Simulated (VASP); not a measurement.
Set up this calculation in VASP 6.6.1, as the native input.

```yaml
Task: relaxation of cell and atoms
Functional: PBE
Potentials_or_basis: VASP PAW PBE potentials, release 64 (B, Mg, Mo_sv, Hf_pv)
Cutoff: 600 eV
k_mesh: 5 × 5 × 3
Occupations: gaussian, width 0.1 eV
Spin: no spin polarisation
Dipole_correction: no
Further_INCAR_settings: ALGO = Normal; EDIFF = 1e-07; ISYM = 0; IBRION = 2; EDIFFG = -0.04; NSW = 45; ISIF = 3
```

The structure of HfMgB12Mo4 lies in POSCAR:

```
HfMgB12Mo4
1.0
    4.6033671683     -2.6579055358     -0.0000262309
   -4.6031901581     -2.6575989626     -0.0000149163
    0.0000081465     -0.0000513138     -6.6409917137
B Mg Mo Hf
12 1 4 1
Direct
    0.9975148028      0.3324852395      0.2476652535
    0.0057461094      0.3365906511      0.7536712289
    0.3384539665      0.0039155209      0.2476518403
    0.3343092109      0.9956446605      0.7536855531
    0.6689574734      0.6629767425      0.2476487321
    0.6648163530      0.6670851770      0.7536688759
    0.3384623931      0.3324872417      0.2476577105
    0.3343148796      0.3365914424      0.7536767853
    0.6689501316      0.0039145417      0.2476506737
    0.6648159883      0.9956484100      0.7536770037
    0.9975097331      0.6629759733      0.2476622767
    0.0057462087      0.6670882168      0.7536712216
    0.0016325320      0.9997839337      0.0006767211
    0.3350193229      0.6664929029      0.4823822243
    0.3349073975      0.6664110937      0.0137578377
    0.6682240051      0.3330330062      0.5189047352
    0.6683441351      0.3331522656      0.9875852362
    0.0016595861      0.9997998535      0.5006650353
```

One way to write it, as run:

INCAR

```
PREC = Accurate
ENCUT = 600
EDIFF = 1E-7
ISMEAR = 0
SIGMA = 0.1
LREAL = False
LASPH = True
NELM = 120
ALGO = Normal
ISIF = 3
LWAVE = False
LCHARG = False
GGA = PE
IBRION = 2
NSW = 45
EDIFFG = -0.04
ISYM = 0
GGA_COMPAT = False
NELMIN = 4
```

KPOINTS

```
Automatic mesh
0
Gamma
  5 5 3
```

Potentials or basis: VASP PAW PBE potentials, release 64 (B, Mg, Mo_sv, Hf_pv).

The run is started by

```bash
$ cat potpaw_PBE.64/B/POTCAR potpaw_PBE.64/Mg/POTCAR potpaw_PBE.64/Mo_sv/POTCAR potpaw_PBE.64/Hf_pv/POTCAR > POTCAR
$ mpirun -np 1 vasp_std > vasp.out
```

It gave:

* Relaxed volume: 9.02 Å³/atom
* Relaxed cell: a = 5.335 Å, b = 5.335 Å, c = 6.590 Å, α = 90.00°, β = 90.00°, γ = 120.00°
* Space group after relaxing (to 0.1 Å): P-3m1 (No. 164)
* Energy gained by relaxing: 1.2 meV/atom
* Ionic steps: 4
* Pressure after relaxing: 0.1 GPa
* Largest force after relaxing: 0.020 eV/Å
* Band gap on the k mesh: zero (bands 52 and 53 overlap by 0.68 eV)

Caveat: spin-orbit coupling is left out, which moves the levels of the heavy elements.

Run time: 19 min on 1 thread of Oxide Virtual Turin-like Processor, on a shared host, peak memory 0.56 GiB.
